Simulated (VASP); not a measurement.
A run of VASP 6.6.1 is set up as follows.

INCAR

```
SYSTEM = LaSi3S3
PREC = Accurate
ENCUT = 500
EDIFF = 1E-6
ISMEAR = 0
SIGMA = 0.1
LREAL = .False.
LASPH = .True.
NELM = 200
ALGO = Normal
ISIF = 2
LWAVE = .False.
LCHARG = .True.
GGA = PE
LELF = .True.
LVHAR = .True.
NBANDS = 30
GGA_COMPAT = .False.
LMAXMIX = 6
```

The input KPOINTS:

```
regular mesh
0
Gamma
  3 3 3
  0 0 0
```

Contents of POSCAR:

```
LaSi3S3
1.0
    4.1193255475      2.3782937137      2.3853077012
   -4.1193255475      2.3782937137      2.3853077012
    0.0000000000     -4.7565874275      2.3853077012
La Si S
1 3 3
Direct
    0.6010908763      0.6010908763      0.6010908763
    0.1196231034      0.4650020375      0.1196231034
    0.4650020375      0.1196231034      0.1196231034
    0.1196231034      0.1196231034      0.4650020375
    0.1954537805      0.7941030445      0.7941030445
    0.7941030445      0.7941030445      0.1954537805
    0.7941030445      0.1954537805      0.7941030445
```

Potentials or basis: VASP PAW PBE potentials, release 64 (La, Si, S).

The run is started by

```console
$ cat potpaw_PBE.64/La/POTCAR potpaw_PBE.64/Si/POTCAR potpaw_PBE.64/S/POTCAR > POTCAR
$ mpirun -np 1 vasp_std > vasp.out
```

Question: Predict the band gap on the k mesh.

Answer: Zero (an odd number of electrons rules out a gap without spin polarisation).

Question: What does it give for the largest force?

Answer: 0.040 eV/Å.

Forces on the atoms (eV/Å):
```
La   0.000  0.000  0.024
Si   0.016 -0.009 -0.036
Si  -0.016 -0.009 -0.036
Si   0.000  0.018 -0.036
S   -0.025 -0.014  0.028
S    0.000  0.029  0.028
S    0.025 -0.014  0.028
```

Caveat: the k points lie up to 0.41 Å⁻¹ apart, too coarse for converged energies and pressures of a metal; spin-orbit coupling is left out, which moves the levels of the heavy elements; an odd number of electrons without spin polarisation forces a metal; a magnetic or distorted state may lie lower.

Timing: the PBE single point behind this (7 atoms in its input) took 25 s of wall time on one MPI rank of Intel Xeon 8481C. The host was shared with other jobs.
